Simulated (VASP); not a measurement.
Runs of VASP 6.6.1 on AgRh. The structure is that of space group P-6m2 (No. 187), or close to it. The cells are those of the table. 

| level | potentials or basis | cell | k mesh | smearing | grid for exact exchange (PRECFOCK) | screening parameter | gap on the mesh (eV) | pressure (GPa) |
| --- | --- | --- | --- | --- | --- | --- | --- | --- |
| r2SCAN | VASP PAW PBE potentials, release 64 (Ag, Rh_pv) | a = 2.721, b = 2.721, c = 4.710 Å, angles 90.0, 90.0, 120.0°, 2 atoms | 11 × 11 × 6 | fermi-dirac 0.05 eV | - | - | none | 4.3 |
| PBEsol | VASP PAW PBE potentials, release 64 (Ag, Rh_pv) | a = 2.796, b = 2.796, c = 4.840 Å, angles 90.0, 90.0, 120.0°, 2 atoms | 11 × 11 × 6 | fermi-dirac 0.05 eV | - | - | none | -13.2 |
| PBE | VASP PAW PBE potentials, release 64 (Ag, Rh_pv) | a = 2.740, b = 2.740, c = 4.744 Å, angles 90.0, 90.0, 120.0°, 2 atoms | 11 × 11 × 6 | fermi-dirac 0.05 eV | - | - | none | (a) |
| BLYP | VASP PAW PBE potentials, release 64 (Ag, Rh_pv) | a = 2.778, b = 2.778, c = 4.809 Å, angles 90.0, 90.0, 120.0°, 2 atoms | 6 × 6 × 3 | fermi-dirac 0.05 eV | - | - | none | (c) |
| LDA | VASP PAW LDA potentials, release 64 (Ag, Rh_pv) | a = 2.796, b = 2.796, c = 4.840 Å, angles 90.0, 90.0, 120.0°, 2 atoms | 11 × 11 × 6 | fermi-dirac 0.05 eV | - | - | none | -17.6 |
| HSE06 | VASP PAW PBE potentials, release 64 (Ag, Rh_pv) | a = 2.778, b = 2.778, c = 4.809 Å, angles 90.0, 90.0, 120.0°, 2 atoms | 6 × 6 × 3 | methfessel-paxton 0.05 eV | Normal | 0.2079 1/Å | none | -6.5 |
| PBEsol | VASP PAW PBE potentials, release 64 (Ag, Rh_pv) | a = 2.740, b = 2.740, c = 4.744 Å, angles 90.0, 90.0, 120.0°, 2 atoms | 11 × 11 × 6 | fermi-dirac 0.05 eV | - | - | none | -4.8 |
| LDA | VASP PAW LDA potentials, release 64 (Ag, Rh_pv) | a = 2.778, b = 2.778, c = 4.809 Å, angles 90.0, 90.0, 120.0°, 2 atoms | 9 × 9 × 5 | methfessel-paxton 0.01 eV | - | - | none | -15.2 |
| revPBE | VASP PAW PBE potentials, release 64 (Ag, Rh_pv) | a = 2.778, b = 2.778, c = 4.809 Å, angles 90.0, 90.0, 120.0°, 2 atoms | 6 × 6 × 3 | fermi-dirac 0.05 eV | - | - | none | (b) |
| LDA | VASP PAW LDA potentials, release 64 (Ag, Rh_pv) | a = 2.778, b = 2.778, c = 4.809 Å, angles 90.0, 90.0, 120.0°, 2 atoms | 6 × 6 × 3 | fermi-dirac 0.05 eV | - | - | none | -15.0 |
| PBE | VASP PAW PBE potentials, release 64 (Ag, Rh_pv) | a = 2.778, b = 2.778, c = 4.809 Å, angles 90.0, 90.0, 120.0°, 2 atoms | 11 × 11 × 6 | fermi-dirac 0.05 eV | - | - | none | -2.0 |
| PBEsol | VASP PAW PBE potentials, release 64 (Ag, Rh_pv) | a = 2.832, b = 2.832, c = 4.903 Å, angles 90.0, 90.0, 120.0°, 2 atoms | 11 × 11 × 6 | fermi-dirac 0.05 eV | - | - | none | -17.1 |

Alike in all rows: task single point; no spin polarisation; cutoff (eV) 520.

Question: Estimate the missing entries.

Answer: (a) 4.2; (b) 0.9; (c) 7.5.

Caveats: some runs use coarse meshes; the PAW data sets were made with another functional, which shifts forces and pressure a little (some runs).

A k mesh can miss the band edges, and the runs leave out spin-orbit coupling on Ag, Rh.

A gap of «none» marks levels without a gap at the run's occupations.

Wall times with 2 atoms in the input: revPBE single point, 17 s; LDA single point (3 runs), 8.5 to 71 s each; PBEsol single point (3 runs), 20 to 27 s each; BLYP single point, 41 s; r2SCAN single point, 96 s; PBE single point (2 runs), 18 s to 5.6 min each; HSE06 single point, 15 min. They ran on one MPI rank of various AMD EPYC and Intel Xeon processors. Launch command: `mpirun -np 1 vasp_std > vasp.out`. This isn't a like-for-like benchmark. The hosts were shared with other jobs, which can slow a run.
